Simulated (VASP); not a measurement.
# Rh (R-3m) in VASP: relaxation of cell and atoms with PBEsol

Aim: the relaxation of cell and atoms of Rh with PBEsol.

Program: VASP 6.6.1. These are calculated values, not measurements. Logs are shortened: lines on timing, memory, paths and dates and some standing lists are left out, and cuts for length are marked.

### 1 The cell of the first run

It takes space group R-3m (No. 166, trigonal). Conventional cell: a = 2.842 Å, b = 2.842 Å, c = 20.603 Å, α = 90.00°, β = 90.00°, γ = 120.00°. Within 3.7 Å of Rh (site symmetry -3m) lie 12 Rh at 2.82 to 2.84 Å. Rh (site symmetry 3m) has 12 Rh at 2.82 to 2.84 Å within 3.7 Å.

### 2 Relaxation of cell and atoms, PBEsol

File INCAR:

```
PREC     = Accurate       # precision mode
ENCUT    = 500            # plane-wave cutoff, eV
EDIFF    = 1E-7           # SCF threshold, eV
ISMEAR   = 0              # smearing method
SIGMA    = 0.1            # smearing width, eV
LREAL    = F              # projectors in reciprocal space
LASPH    = T              # aspherical terms in the spheres
NELM     = 120            # most SCF steps
ALGO     = Normal         # electronic algorithm
ISIF     = 3              # what is computed and relaxed
LWAVE    = F              # write WAVECAR
LCHARG   = F              # write CHGCAR
GGA      = PS             # functional
IBRION   = 2              # ionic algorithm
NSW      = 90             # ionic steps
EDIFFG   = -0.04          # ionic threshold
GGA_COMPAT= F            
NELMIN   = 4            
KPAR     = 8
```

File KPOINTS:

```
Automatic mesh
0
Gamma
  9 9 9
```

File POSCAR:

```
Rh
1.0
    1.4210446743      0.8204405252      6.8678197437
   -1.4210446743      0.8204405252      6.8678197437
    0.0000000000     -1.6408810505      6.8678197437
Rh
3
Direct
    0.0000000000      0.0000000000      0.0000000000
    0.2222200000      0.2222200000      0.2222200000
    0.7777800000      0.7777800000      0.7777800000
```

Potentials or basis: VASP PAW PBE potentials, release 64 (Rh_pv).

The run is started by

```sh
> cat potpaw_PBE.64/Rh_pv/POTCAR > POTCAR
> mpirun -np 8 vasp_std > vasp.out
```

OUTCAR:

```text
PREC = Accurate
   ENCUT = 500
   EDIFF = 1E-7
   ISMEAR = 0
   LREAL = F
   LASPH = T
   NELM = 120
   ISIF = 3
   GGA = PS
   IBRION = 2
   NSW = 90
   EDIFFG = -0.04
   NELMIN = 4

 ion  position               nearest neighbor table
   1  0.000  0.000  0.000-   3 2.82   3 2.82   2 2.82   2 2.82   3 2.82   2 2.82
   2  0.222  0.222  0.222-   3 2.82   3 2.82   3 2.82   1 2.82   1 2.82   1 2.82
   3  0.778  0.778  0.778-   2 2.82   2 2.82   2 2.82   1 2.82   1 2.82   1 2.82

  LATTYP: Found a trigonal (rhomboedric) cell.
 ALAT       =     7.0611216286
 COS(alpha) =     0.9189975651

  Lattice vectors:

 A1 = (   1.4210446743,   0.8204405252,   6.8678197437)
 A2 = (  -1.4210446743,   0.8204405252,   6.8678197437)
 A3 = (   0.0000000000,  -1.6408810505,   6.8678197437)

Analysis of symmetry for initial positions (statically):
=====================================================================
 Subroutine PRICEL returns:
 Original cell was already a primitive cell.

 Routine SETGRP: Setting up the symmetry group for a
 trigonal (rhombohedral) supercell.

 Subroutine GETGRP returns: Found 12 space group operations
 (whereof 12 operations were pure point group operations)
 out of a pool of 12 trial point group operations.

The static configuration has the point symmetry D_3d.

Analysis of symmetry for dynamics (positions and initial velocities):
=====================================================================
 Subroutine PRICEL returns:
 Original cell was already a primitive cell.

 Routine SETGRP: Setting up the symmetry group for a
 trigonal (rhombohedral) supercell.

 Subroutine GETGRP returns: Found 12 space group operations
 (whereof 12 operations were pure point group operations)
 out of a pool of 12 trial point group operations.

The dynamic configuration has the point symmetry D_3d.

 Subroutine INISYM returns: Found 12 space group operations
 (whereof 12 operations are pure point group operations),
 and found     1 'primitive' translations

----------------------------------------------------------------------------------------

                                     Primitive cell

  volume of cell :      48.0424

  direct lattice vectors                    reciprocal lattice vectors
     1.421044674  0.820440525  6.867819744     0.351853822  0.203142899  0.048535539
    -1.421044674  0.820440525  6.867819744    -0.351853822  0.203142899  0.048535539
     0.000000000 -1.640881050  6.867819744     0.000000000 -0.406285798  0.048535539

  length of vectors
     7.061121629  7.061121629  7.061121629     0.409174594  0.409174594  0.409174594

  position of ions in fractional coordinates (direct lattice)
     0.000000000  0.000000000  0.000000000
     0.222220000  0.222220000  0.222220000
     0.777780000  0.777780000  0.777780000

  ion indices of the primitive-cell ions
   primitive index   ion index
                 1           1
                 2           2
                 3           3

----------------------------------------------------------------------------------------

 KPOINTS: Automatic mesh

Automatic generation of k-mesh.
 Grid dimensions read from file:
 generate k-points for:    9    9    9

 Generating k-lattice:

  Cartesian coordinates                     Fractional coordinates (reciprocal lattice)
     0.039094869  0.022571433  0.005392838     0.111111111 -0.000000000 -0.000000000
    -0.039094869  0.022571433  0.005392838    -0.000000000  0.111111111 -0.000000000
     0.000000000 -0.045142866  0.005392838    -0.000000000 -0.000000000  0.111111111

  Length of vectors
     0.045463844  0.045463844  0.045463844

  Shift w.r.t. Gamma in fractional coordinates (k-lattice)
     0.000000000  0.000000000  0.000000000

 Subroutine IBZKPT returns following result:
 ===========================================

 Found     85 irreducible k-points:

 Following reciprocal coordinates:
            Coordinates               Weight
  0.000000  0.000000  0.000000      1.000000
  0.111111 -0.000000  0.000000      6.000000
  0.222222  0.000000  0.000000      6.000000
  0.333333  0.000000  0.000000      6.000000
  0.444444  0.000000  0.000000      6.000000
  0.111111  0.111111  0.000000      6.000000
[... 16 lines left out ...]
 -0.333333  0.333333  0.000000      6.000000
  0.444444  0.444444  0.000000      6.000000
 [... further k-points ...]
   k-points           NKPTS =     85   k-points in BZ     NKDIM =     85   number of bands    NBANDS=     27
   number of dos      NEDOS =    301   number of ions     NIONS =      3
   total plane-waves  NPLWV = 157464
   dimension x,y,z NGX =    54 NGY =   54 NGZ =   54
   dimension x,y,z NGXF=   108 NGYF=  108 NGZF=  108
   ions per type =               3
   NGX,Y,Z   is equivalent  to a cutoff of  12.71, 12.71, 12.71 a.u.
   NGXF,Y,Z  is equivalent  to a cutoff of  25.43, 25.43, 25.43 a.u.
 SYSTEM =  unknown system
   PREC   = accura    normal or accurate (medium, high low for compatibility)
   ISTART =      0    job   : 0-new  1-cont  2-samecut
   ICHARG =      2    charge: 1-file 2-atom 10-const
   ISPIN  =      1    spin polarized calculation?
   LNONCOLLINEAR =      F non collinear calculations
   LSORBIT =      F    spin-orbit coupling
   LASPH  =      T    aspherical Exc in radial PAW
   ENCUT  =  500.0 eV  36.75 Ry    6.06 a.u.  12.87 12.87 12.87*2*pi/ulx,y,z
   NELM   =    120;   NELMIN=  4; NELMDL= -5     # of ELM steps
   EDIFF  = 0.1E-06   stopping-criterion for ELM
   LREAL  =      F    real-space projection
   EDIFFG = -.4E-01   stopping-criterion for IOM
   NSW    =     90    number of steps for IOM
   IBRION =      2    ionic relax: 0-MD 1-quasi-New 2-CG
   NFREE  =      1    steps in history (QN), initial steepest desc. (CG)
   ISIF   =      3    stress and relaxation
   ISYM   =      2    0-nonsym 1-usesym 2-fastsym
   POTIM  = 0.5000    time-step for ionic-motion
   TEBEG  =    0.0;   TEEND  =   0.0 temperature during run
   PSTRESS=    0.0 pullay stress
   NELECT =      45.0000    total number of electrons
   NUPDOWN=      -1.0000    fix difference up-down
   EMIN   =  10.00;   EMAX   =-10.00  energy-range for DOS
   EFERMI =   0.00;   METHOD = LEGACY
   ISMEAR =     0;   SIGMA  =   0.10  broadening in eV -4-tet -1-fermi 0-gaus
   EFERMI_NEDOS =   21; number of points for ismear=-14 and -15
   IALGO  =     38    algorithm
   IMIX   =      4    mixing-type and parameters
     AMIX     =   0.40;   BMIX     =  1.00
     AMIX_MAG =   1.60;   BMIX_MAG =  1.00
  volume/ion in A,a.u.               =      16.01       108.07
  Fermi-wavevector in a.u.,A,eV,Ry     =   1.601784  3.026933 34.908640  2.565713
  Thomas-Fermi vector in A             =   2.698708
   LORBIT       =      0    0 simple, 1 ext, 2 COOP (PROOUT), +10 PAW based schemes
   GGA     = PS    functional components
   LHFCALC =     F    Hartree Fock is set to
   AEXX    =    0.0000 exact exchange contribution
   IVDW    =     0    specifies the selected vdW correction
   LEPSILON=     F    determine dielectric tensor
   LRPA    =     F    only Hartree local field effects (RPA)
 conjugate gradient relaxation of ions
 non-spin polarized calculation
 Gauss-broadening in eV      SIGMA  =   0.10
  energy-cutoff  :      500.00
  volume of cell :       48.04
 maximum number of plane-waves:      1234
 NGX is ok and might be reduce to    54

--------------------------------------- Ionic step        1  -------------------------------------------

 number of electron      45.0000005 magnetization

 Free energy of the ion-electron system (eV)
  ---------------------------------------------------
  ext. energy  EPLUGINS =         0.00000000
  ---------------------------------------------------
  free energy    TOTEN  =       -23.46072541 eV

  energy without entropy =      -23.43223024  energy(sigma->0) =      -23.44647782

 E-fermi :   9.1802     XC(G=0): -13.2571

 val. band max:        9.1801135607   @ k =  -0.3333   0.3333   0.1111
 cond. band min:       9.1851904128   @ k =  -0.3333  -0.3333   0.2222
 fundamental gap:      0.0050768521
 Fermi energy:         9.1801689629

 k-point     1 :       0.0000    0.0000    0.0000
  band No.  band energies     occupation
      1     -37.2650      2.00000
      2     -37.2493      2.00000
      3     -36.9579      2.00000
      4     -36.9579      2.00000
      5     -36.9527      2.00000
      6     -36.9527      2.00000
[... 709 lines left out ...]
     26      11.4429      0.00000
     27      14.0767      0.00000

 [... further k-points ...]

------------------------ aborting loop because EDIFF is reached ----------------------------------------

  FORCE on cell =-STRESS in cart. coord.  units (eV):
  Direction    XX          YY          ZZ          XY          YZ          ZX
  --------------------------------------------------------------------------------------
  -------------------------------------------------------------------------------------
  Total       -9.6613693     -9.6613693     -9.3592183      0.0000000      0.0000000     -0.0000000
  in kB     -322.1990784   -322.1990784   -312.1225781      0.0000000      0.0000000     -0.0000000
  external PRESSURE =    -318.8402450 kB  Pullay stress =       0.0000000 kB
[... 92 lines left out ...]
  FREE ENERGIE OF THE ION-ELECTRON SYSTEM (eV)
  ---------------------------------------------------
  free  energy   TOTEN  =       -24.3356363902 eV

  energy  without entropy=      -24.3142808566  energy(sigma->0) =      -24.32495862

[... ionic steps 4 to 7 ...]

--------------------------------------- Ionic step        8  -------------------------------------------

 number of electron      45.0000007 magnetization

------------------------ aborting loop because EDIFF is reached ----------------------------------------
[... 69 lines left out ...]
--------------------------------------- Ionic step       10  -------------------------------------------

 number of electron      45.0000006 magnetization

 Free energy of the ion-electron system (eV)
  ---------------------------------------------------
  ext. energy  EPLUGINS =         0.00000000
  ---------------------------------------------------
  free energy    TOTEN  =       -24.34989373 eV

  energy without entropy =      -24.32953480  energy(sigma->0) =      -24.33971426

 E-fermi :  12.0744     XC(G=0): -14.3246

 val. band max:       12.0683039497   @ k =  -0.3333   0.3333   0.3333
 cond. band min:      12.0747537771   @ k =   0.4444   0.2222   0.2222
 fundamental gap:      0.0064498273
 Fermi energy:        12.0743521590

 k-point     1 :       0.0000    0.0000    0.0000
  band No.  band energies     occupation
      1     -34.9278      2.00000
      2     -34.8742      2.00000
      3     -34.3800      2.00000
      4     -34.3800      2.00000
      5     -34.3656      2.00000
      6     -34.3656      2.00000
[... 709 lines left out ...]
     26      14.7223      0.00000
     27      17.7320      0.00000

 [... further k-points ...]

------------------------ aborting loop because EDIFF is reached ----------------------------------------

  FORCE on cell =-STRESS in cart. coord.  units (eV):
  Direction    XX          YY          ZZ          XY          YZ          ZX
  --------------------------------------------------------------------------------------
  -------------------------------------------------------------------------------------
  Total        0.0316491      0.0316491     -0.0181941      0.0000000      0.0000000      0.0000000
  in kB        1.2499196      1.2499196     -0.7185423      0.0000000      0.0000000      0.0000000
  external PRESSURE =       0.5937656 kB  Pullay stress =       0.0000000 kB
[... 18 lines left out ...]
  FREE ENERGIE OF THE ION-ELECTRON SYSTEM (eV)
  ---------------------------------------------------
  free  energy   TOTEN  =       -24.3498937266 eV

  energy  without entropy=      -24.3295347998  energy(sigma->0) =      -24.33971426

 reached required accuracy - stopping structural energy minimisation
```

Wall time 12 min (8 MPI ranks of Intel Xeon Platinum 8375C at 2.90GHz (Ice Lake), shared host); peak memory 0.48 GiB.

What came out:

```
Free energy                           : -24.3499 eV
Relaxed volume                        : 13.52 Å³/atom
Relaxed cell                          : a = 6.710 Å, b = 6.710 Å, c = 6.710 Å, α = 23.03°, β = 23.03°, γ = 23.03°
Space group after relaxing (to 0.1 Å) : R-3m (No. 166)
Pressure after relaxing               : 0.1 GPa
Largest force after relaxing          : 0.026 eV/Å
Band gap on the k mesh                : zero (an odd number of electrons rules out a gap without spin polarisation)
```

Forces on the atoms (eV/Å):
```
Rh   0.000  0.000  0.000
Rh   0.000  0.000  0.026
Rh   0.000  0.000 -0.026
```

Final structure:
```
Rh
1.0
     1.33924    0.77321    6.52952
    -1.33924    0.77321    6.52952
     0.00000   -1.54642    6.52952
Rh
3
Cartesian
  0.0000 0.0000 0.0000
  0.0000 0.0000 4.3594
  0.0000 0.0000 15.2292
```

Levels at points of the mesh, in eV from the Fermi level:
```csv
k point,band 21,band 22,band 23,band 24,band 25,band 26
"(0.00, 0.00, 0.00)",-2.05,-1.54,-1.54,-0.24,-0.24,0.08
```

Caveat: the volume moved by over 15 % at a fixed basis, so the end points are rough; the highest band is partly filled, so the run has too few bands; the PAW data sets were made with another functional, which shifts forces and pressure a little.
